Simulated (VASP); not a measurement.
# TiN (Fm-3m) in VASP: notebook, part 2 of 2

VASP 6.6.1. The steps go on from the part before.

## 3. Single point, r2SCAN, collinear spin

Input file POSCAR:

```
TiN
1.0
    0.0000000000      2.1162573850      2.1162573850
    2.1162573850      0.0000000000      2.1162573850
    2.1162573850      2.1162573850      0.0000000000
Ti N
1 1
Direct
    0.5000000000      0.5000000000      0.5000000000
    0.0000000000      0.0000000000      0.0000000000
```

Input file INCAR.step1:

```
ALGO     = Normal         # electronic algorithm
EDIFF    = 1E-4           # SCF threshold, eV
ENCUT    = 520            # plane-wave cutoff, eV
GGA      = PE             # functional
ISMEAR   = 0              # smearing method
ISPIN    = 2              # spin polarisation
LASPH    = True           # aspherical terms in the spheres
LCHARG   = False          # write CHGCAR
LMAXMIX  = 4              # l up to which the mixer works
LREAL    = False          # projectors in reciprocal space
LWAVE    = True           # write WAVECAR
MAGMOM   = 1 0            # initial moments
NBANDS   = 20             # bands
NELM     = 150            # most SCF steps
PREC     = Accurate       # precision mode
SIGMA    = 0.005          # smearing width, eV
```

Input file INCAR.step2:

```
ALGO     = Normal         # electronic algorithm
EDIFF    = 1E-6           # SCF threshold, eV
ENCUT    = 520            # plane-wave cutoff, eV
ISIF     = 2              # what is computed and relaxed
ISMEAR   = 0              # smearing method
ISPIN    = 2              # spin polarisation
ISTART   = 1            
LASPH    = True           # aspherical terms in the spheres
LCHARG   = False          # write CHGCAR
LMAXMIX  = 4              # l up to which the mixer works
LMIXTAU  = True         
LORBIT   = 11             # projections on sites
LREAL    = False          # projectors in reciprocal space
LWAVE    = False          # write WAVECAR
MAGMOM   = 1 0            # initial moments
METAGGA  = R2SCAN         # meta-GGA
NBANDS   = 20             # bands
NELM     = 150            # most SCF steps
PREC     = Accurate       # precision mode
SIGMA    = 0.005          # smearing width, eV
```

Input file KPOINTS:

```
k-points
0
Gamma
  14 14 14
```

Potentials or basis: VASP PAW PBE potentials, release 64 (Ti_sv, N).

The run is started by

```
> cat potpaw_PBE.64/Ti_sv/POTCAR potpaw_PBE.64/N/POTCAR > POTCAR
> cp INCAR.step1 INCAR
> mpirun -np 1 vasp_std > vasp.out
> cp INCAR.step2 INCAR
> mpirun -np 1 vasp_std > vasp.out
```

OUTCAR:

```text
EDIFF = 1E-6
   ENCUT = 520
   ISIF = 2
   ISMEAR = 0
   ISPIN = 2
   ISTART = 1
   LASPH = True
   LORBIT = 11
   LREAL = False
   METAGGA = R2SCAN
   NELM = 150
   PREC = Accurate

 ion  position               nearest neighbor table
   1  0.500  0.500  0.500-   2 2.12   2 2.12   2 2.12   2 2.12   2 2.12   2 2.12
   2  0.000  0.000  0.000-   1 2.12   1 2.12   1 2.12   1 2.12   1 2.12   1 2.12

  LATTYP: Found a face centered cubic cell.
 ALAT       =     4.2325147700

  Lattice vectors:

 A1 = (   0.0000000000,   2.1162573850,   2.1162573850)
 A2 = (   2.1162573850,   0.0000000000,   2.1162573850)
 A3 = (   2.1162573850,   2.1162573850,   0.0000000000)

Analysis of symmetry for initial positions (statically):
=====================================================================
 Subroutine PRICEL returns:
 Original cell was already a primitive cell.

 Routine SETGRP: Setting up the symmetry group for a
 face centered cubic supercell.

[... 752 lines left out ...]
      5      -6.5599      1.00000
      6       9.3487      1.00000
[... 541 lines left out ...]
     19      35.5023      0.00000
     20      38.9932      0.00000

 [... further k-points ...]

------------------------ aborting loop because EDIFF is reached ----------------------------------------

  FORCE on cell =-STRESS in cart. coord.  units (eV):
  Direction    XX          YY          ZZ          XY          YZ          ZX
  --------------------------------------------------------------------------------------
  -------------------------------------------------------------------------------------
  Total        0.1869966      0.1869966      0.1869966      0.0000000      0.0000000      0.0000000
  in kB       15.8055192     15.8055192     15.8055192      0.0000000      0.0000000      0.0000000
  external PRESSURE =      15.8055192 kB  Pullay stress =       0.0000000 kB

 VOLUME and BASIS-vectors are now :
 -----------------------------------------------------------------------------
  energy-cutoff  :      520.00
  volume of cell :       18.96
      direct lattice vectors                 reciprocal lattice vectors
     0.000000000  2.116257385  2.116257385    -0.236266157  0.236266157  0.236266157
     2.116257385  0.000000000  2.116257385     0.236266157 -0.236266157  0.236266157
     2.116257385  2.116257385  0.000000000     0.236266157  0.236266157 -0.236266157

 POSITION                                       TOTAL-FORCE (eV/Angst)
 -----------------------------------------------------------------------------------
      2.11626      2.11626      2.11626         0.000000      0.000000     -0.000000
      0.00000      0.00000      0.00000        -0.000000     -0.000000      0.000000
 -----------------------------------------------------------------------------------
    total drift:                                0.000000     -0.000000      0.000000

  FREE ENERGIE OF THE ION-ELECTRON SYSTEM (eV)
  ---------------------------------------------------
  free  energy   TOTEN  =       -26.0112356975 eV

  energy  without entropy=      -26.0112261545  energy(sigma->0) =      -26.01123093

 total charge

# of ion       s       p       d       tot
------------------------------------------
    1        2.181   6.233   1.941  10.355
    2        1.256   2.546   0.000   3.802
--------------------------------------------------
tot          3.437   8.779   1.941  14.157

 magnetization (x)

# of ion       s       p       d       tot
------------------------------------------
    1       -0.000  -0.000  -0.012  -0.012
    2        0.000   0.001   0.000   0.001
--------------------------------------------------
tot         -0.000   0.000  -0.012  -0.011
```

OUTCAR.step1:

```text
EDIFF = 1E-4
   ENCUT = 520
   GGA = PE
   ISMEAR = 0
   ISPIN = 2
[... 1348 lines left out ...]
 -----------------------------------------------------------------------------------
      2.11626      2.11626      2.11626        -0.000000     -0.000000     -0.000000
      0.00000      0.00000      0.00000         0.000000      0.000000      0.000000
 -----------------------------------------------------------------------------------
    total drift:                                0.000000     -0.000000      0.000000

  FREE ENERGIE OF THE ION-ELECTRON SYSTEM (eV)
  ---------------------------------------------------
  free  energy   TOTEN  =       -19.6313032195 eV

  energy  without entropy=      -19.6312815630  energy(sigma->0) =      -19.63129239
```

OSZICAR.step1:

```text
N       E                     dE             d eps       ncg     rms          rms(c)
DAV:   1     0.142953976633E+03    0.14295E+03   -0.81533E+03  8336   0.107E+03
DAV:   2    -0.133452895431E+02   -0.15630E+03   -0.14460E+03  8500   0.299E+02
DAV:   3    -0.242315484921E+02   -0.10886E+02   -0.10655E+02 11544   0.761E+01
DAV:   4    -0.246250020228E+02   -0.39345E+00   -0.39234E+00  9552   0.118E+01
DAV:   5    -0.246311436426E+02   -0.61416E-02   -0.61414E-02  9540   0.137E+00    0.192E+01
DAV:   6    -0.199936120598E+02    0.46375E+01   -0.80745E+00 11852   0.428E+01    0.708E+00
DAV:   7    -0.196685838239E+02    0.32503E+00   -0.13012E+00 10000   0.129E+01    0.512E+00
DAV:   8    -0.197737265443E+02   -0.10514E+00   -0.56315E-01 11944   0.103E+01    0.443E+00
DAV:   9    -0.196373559040E+02    0.13637E+00   -0.15299E-01 10112   0.570E+00    0.120E+00
DAV:  10    -0.196319303548E+02    0.54255E-02   -0.14576E-02 10760   0.129E+00    0.413E-01
DAV:  11    -0.196314975887E+02    0.43277E-03   -0.11563E-03  9724   0.377E-01    0.187E-01
DAV:  12    -0.196312870290E+02    0.21056E-03   -0.26623E-04  8256   0.219E-01    0.536E-02
DAV:  13    -0.196313032195E+02   -0.16190E-04   -0.64290E-05  4444   0.661E-02
   1 F= -.19631303E+02 E0= -.19631292E+02  d E =-.216565E-04  mag=    -0.0036
```

Wall time 4 min (1 thread of Intel Xeon Platinum 8488C (Sapphire Rapids), shared host); peak memory 0.2 GiB.

Results:

- Free energy: -26.0112 eV
- Pressure: 1.6 GPa
- Net moment: -0.01 μB per cell
- Valence electrons inside the program's atomic spheres: Ti 10.36; N 3.80

Levels at points of the mesh, in eV from the Fermi level:
Spin up:
```tsv
k point	band 6	band 7	band 8	band 9	band 10	band 11	band 12	band 13
(0.00, 0.00, 0.00)	-2.40	-2.40	-2.40	-0.62	-0.62	-0.62	0.58	0.58
(0.50, 0.00, 0.00)	-8.56	-5.95	-5.95	1.75	1.75	2.46	5.97	5.97
(0.50, 0.50, 0.00)	-6.30	-3.64	-3.64	-3.12	1.67	2.46	2.46	3.74
```
Spin down:
```
           k point  band 7  band 8  band 9  band 10  band 11  band 12
(0.00, 0.00, 0.00)   -2.40   -2.40   -0.64    -0.64    -0.64     0.58
(0.50, 0.00, 0.00)   -5.96   -5.96    1.73     1.73     2.44     5.97
(0.50, 0.50, 0.00)   -3.64   -3.64   -3.14     1.67     2.44     2.44
```

Caveat: the PAW data sets were made with another functional, which shifts forces and pressure a little.

## 4. Single point, r2SCAN, collinear spin

This run uses another cell than the first one, of 9.58 Å³/atom.

Input file POSCAR:

```
TiN
1.0
    0.0000000000      2.1237717406      2.1237717406
    2.1237717406      0.0000000000      2.1237717406
    2.1237717406      2.1237717406      0.0000000000
Ti N
1 1
Direct
    0.5000000000      0.5000000000      0.5000000000
    0.0000000000      0.0000000000      0.0000000000
```

Input file INCAR.step1:

```
SYSTEM = TiN
PREC = Accurate
ENCUT = 520
ISMEAR = 0
SIGMA = 0.05
LREAL = .FALSE.
LASPH = .TRUE.
NELM = 150
ISPIN = 2
MAGMOM = 1 0
LMAXMIX = 4
NBANDS = 20
GGA = PE
ALGO = Normal
EDIFF = 1E-4
LWAVE = .TRUE.
LCHARG = .FALSE.
```

Input file INCAR.step2:

```
SYSTEM = TiN
PREC = Accurate
ENCUT = 520
EDIFF = 1E-6
ISMEAR = 0
SIGMA = 0.05
LREAL = .FALSE.
LASPH = .TRUE.
NELM = 150
ALGO = Normal
ISIF = 2
LWAVE = .FALSE.
LCHARG = .FALSE.
ISPIN = 2
MAGMOM = 1 0
LORBIT = 11
LMAXMIX = 4
METAGGA = R2SCAN
LMIXTAU = .TRUE.
NBANDS = 20
ISTART = 1
```

Input file KPOINTS:

```
Automatic mesh
0
G
  14 14 14
  0 0 0
```

The run is started by

```
> cat potpaw_PBE.64/Ti_sv/POTCAR potpaw_PBE.64/N/POTCAR > POTCAR
> cp INCAR.step1 INCAR
> mpirun -np 1 vasp_std > vasp.out
> cp INCAR.step2 INCAR
> mpirun -np 1 vasp_std > vasp.out
```

Wall time 3.9 min (1 thread of Intel Xeon Platinum 8488C (Sapphire Rapids), shared host); peak memory 0.19 GiB.

It converged, with:

```
Free energy                                           : -26.0125 eV
Pressure                                              : -1.5 GPa
Net moment                                            : 0.00 μB per cell
Valence electrons inside the program's atomic spheres : Ti 10.33; N 3.79
```

Levels at points of the mesh, in eV from the Fermi level:
Spin up:
| k point | band 6 | band 7 | band 8 | band 9 | band 10 | band 11 | band 12 | band 13 |
| --- | --- | --- | --- | --- | --- | --- | --- | --- |
| (0.00, 0.00, 0.00) | -2.39 | -2.39 | -2.39 | -0.63 | -0.63 | -0.63 | 0.57 | 0.57 |
| (0.50, 0.00, 0.00) | -8.49 | -5.90 | -5.90 | 1.71 | 1.71 | 2.40 | 5.88 | 5.88 |
| (0.50, 0.50, 0.00) | -6.27 | -3.62 | -3.62 | -3.09 | 1.64 | 2.41 | 2.41 | 3.65 |
Spin down:
```csv
k point,band 6,band 7,band 8,band 9,band 10,band 11,band 12,band 13
"(0.00, 0.00, 0.00)",-2.39,-2.39,-2.39,-0.63,-0.63,-0.63,0.57,0.57
"(0.50, 0.00, 0.00)",-8.49,-5.90,-5.90,1.71,1.71,2.40,5.88,5.88
"(0.50, 0.50, 0.00)",-6.27,-3.62,-3.62,-3.09,1.64,2.41,2.41,3.65
```

Caveat: the PAW data sets were made with another functional, which shifts forces and pressure a little.

## 5. Single point, r2SCAN, collinear spin (9.67 Å³/atom)

This run uses another cell than the first one, of 9.67 Å³/atom.

Input file POSCAR:

```
TiN
1.0
    0.0000000000      2.1302727430      2.1302727430
    2.1302727430      0.0000000000      2.1302727430
    2.1302727430      2.1302727430      0.0000000000
Ti N
1 1
Direct
    0.5000000000      0.5000000000      0.5000000000
    0.0000000000      0.0000000000      0.0000000000
```

Input file INCAR.step1:

```
SYSTEM = TiN
PREC = Accurate
ENCUT = 520
ISMEAR = 0
SIGMA = 0.05
LREAL = .False.
LASPH = .True.
NELM = 150
ISPIN = 2
MAGMOM = 0.05 0
LMAXMIX = 4
NBANDS = 20
GGA = PE
ALGO = Normal
EDIFF = 1E-4
LWAVE = .True.
LCHARG = .False.
```

Input file INCAR.step2:

```
SYSTEM = TiN
PREC = Accurate
ENCUT = 520
EDIFF = 1E-7
ISMEAR = 0
SIGMA = 0.05
LREAL = .False.
LASPH = .True.
NELM = 150
ALGO = Normal
ISIF = 2
LWAVE = .False.
LCHARG = .True.
ISPIN = 2
MAGMOM = 0.05 0
LORBIT = 11
LMAXMIX = 4
METAGGA = R2SCAN
LMIXTAU = .True.
LELF = .True.
LVHAR = .True.
NBANDS = 20
ISTART = 1
```

Input file KPOINTS:

```
regular mesh
0
Gamma
  14 14 14
  0 0 0
```

Potentials or basis: VASP PAW PBE potentials, release 64 (Ti_sv, N).

The run is started by

```
> cat potpaw_PBE.64/Ti_sv/POTCAR potpaw_PBE.64/N/POTCAR > POTCAR
> cp INCAR.step1 INCAR
> mpirun -np 1 vasp_std > vasp.out
> cp INCAR.step2 INCAR
> mpirun -np 1 vasp_std > vasp.out
```

OUTCAR:

```text
SYSTEM = TiN
   PREC = Accurate
   ENCUT = 520
   EDIFF = 1E-7
   ISMEAR = 0
   LREAL = .False.
   LASPH = .True.
   NELM = 150
   ISIF = 2
   ISPIN = 2
   LORBIT = 11
   METAGGA = R2SCAN
   ISTART = 1

 ion  position               nearest neighbor table
   1  0.500  0.500  0.500-   2 2.13   2 2.13   2 2.13   2 2.13   2 2.13   2 2.13
   2  0.000  0.000  0.000-   1 2.13   1 2.13   1 2.13   1 2.13   1 2.13   1 2.13

  LATTYP: Found a face centered cubic cell.
 ALAT       =     4.2605454860

  Lattice vectors:

 A1 = (   0.0000000000,   2.1302727430,   2.1302727430)
 A2 = (   2.1302727430,   0.0000000000,   2.1302727430)
 A3 = (   2.1302727430,   2.1302727430,   0.0000000000)

Analysis of symmetry for initial positions (statically):
=====================================================================
 Subroutine PRICEL returns:
 Original cell was already a primitive cell.

 Routine SETGRP: Setting up the symmetry group for a
 face centered cubic supercell.

 Subroutine GETGRP returns: Found 48 space group operations
[... 752 lines left out ...]
      5      -6.7028      1.00000
      6       9.1091      1.00000
[... 541 lines left out ...]
     19      34.9743      0.00000
     20      38.3664      0.00000

 [... further k-points ...]

------------------------ aborting loop because EDIFF is reached ----------------------------------------

  FORCE on cell =-STRESS in cart. coord.  units (eV):
  Direction    XX          YY          ZZ          XY          YZ          ZX
  --------------------------------------------------------------------------------------
  -------------------------------------------------------------------------------------
  Total       -0.5035457     -0.5035457     -0.5035457      0.0000000     -0.0000000      0.0000000
  in kB      -41.7266776    -41.7266776    -41.7266776      0.0000000     -0.0000000      0.0000000
  external PRESSURE =     -41.7266776 kB  Pullay stress =       0.0000000 kB

 VOLUME and BASIS-vectors are now :
 -----------------------------------------------------------------------------
  energy-cutoff  :      520.00
  volume of cell :       19.33
      direct lattice vectors                 reciprocal lattice vectors
     0.000000000  2.130272743  2.130272743    -0.234711730  0.234711730  0.234711730
     2.130272743  0.000000000  2.130272743     0.234711730 -0.234711730  0.234711730
     2.130272743  2.130272743  0.000000000     0.234711730  0.234711730 -0.234711730

 POSITION                                       TOTAL-FORCE (eV/Angst)
 -----------------------------------------------------------------------------------
      2.13027      2.13027      2.13027        -0.000000     -0.000000     -0.000000
      0.00000      0.00000      0.00000         0.000000      0.000000      0.000000
 -----------------------------------------------------------------------------------
    total drift:                                0.000000     -0.000000      0.000000

  FREE ENERGIE OF THE ION-ELECTRON SYSTEM (eV)
  ---------------------------------------------------
  free  energy   TOTEN  =       -26.0095791894 eV

  energy  without entropy=      -26.0079466130  energy(sigma->0) =      -26.00876290

 total charge

# of ion       s       p       d       tot
------------------------------------------
    1        2.177   6.222   1.918  10.317
    2        1.254   2.533   0.000   3.787
--------------------------------------------------
tot          3.431   8.755   1.918  14.104

 magnetization (x)

# of ion       s       p       d       tot
------------------------------------------
    1        0.000   0.000   0.000   0.000
    2        0.000  -0.000   0.000  -0.000
--------------------------------------------------
tot          0.000  -0.000   0.000   0.000
```

Run time: 5.2 min. Hardware: 1 thread of Intel Xeon Platinum 8488C (Sapphire Rapids), shared host; peak memory 0.2 GiB.

What came out:

| Item | Value |
| --- | --- |
| Free energy | -26.0096 eV |
| Pressure | -4.2 GPa |
| Net moment | 0.00 μB per cell |
| Valence electrons inside the program's atomic spheres | Ti 10.32; N 3.79 |

Caveat: the cell stands under tension; the PAW data sets were made with another functional, which shifts forces and pressure a little.

## 6. The runs side by side

| cell | smearing | gap on the mesh (eV) | pressure (GPa) | moment (μB) |
| --- | --- | --- | --- | --- |
| a = 2.993 Å, angles 60.0°, 2 atoms | methfessel-paxton 0.025 eV | none | 1.6 | 0.00 |
| a = 2.993 Å, angles 60.0°, 2 atoms | gaussian 0.005 eV | none | 1.6 | 0.01 |
| a = 3.003 Å, angles 60.0°, 2 atoms | gaussian 0.05 eV | none | -1.5 | 0.00 |
| a = 3.013 Å, angles 60.0°, 2 atoms | gaussian 0.05 eV | none | -4.2 | 0.00 |

Alike in all rows: task single point; level r2SCAN; potentials or basis VASP PAW PBE potentials, release 64 (Ti_sv, N); spin collinear; k mesh 14 × 14 × 14; cutoff (eV) 520.

Caveats: the PAW data sets were made with another functional, which shifts forces and pressure a little; the cell stands under tension (at least some runs).

Total energies depend on the potentials used, so only differences within one code and one set of settings carry meaning.
